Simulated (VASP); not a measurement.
Runs of VASP 6.6.1 on TiAl. The structure is that of space group P4/mmm (No. 123), or close to it. The cells are those of the table. 

```tsv
task	cell	cutoff (eV)	smearing	gap on the mesh (eV)	pressure (GPa)	relaxed volume (Å³/atom)
single point	a = 2.769, b = 2.769, c = 3.998 Å, 2 atoms	520	fermi-dirac 0.15 eV	none	0.2	-
relaxation of cell and atoms	relaxed from a = 2.768, b = 2.768, c = 3.993 Å, 2 atoms	600	fermi-dirac 0.15 eV	none	0.0	15.34
relaxation of cell and atoms	relaxed from a = 2.811, b = 2.811, c = 4.066 Å, 2 atoms	600	gaussian 0.1 eV	none	0.0	(a)
single point	a = 2.768, b = 2.768, c = 3.993 Å, 2 atoms	520	gaussian 0.1 eV	none	0.2	-
```

Alike in all rows: level LDA; potentials or basis VASP PAW LDA potentials, release 64 (Ti_sv, Al); no spin polarisation; k mesh 12 × 12 × 10.

Q: Fill in the values left out.

A: (a) 15.31.

A gap of «none» marks levels without a gap at the run's occupations.

Time and hardware: 4 timed runs behind this (inputs of 2 atoms) took 21 s to 3.3 min of wall time each, on one MPI rank of Intel Xeon 6975P-C (Granite Rapids). The hosts were shared, so the times are rough.
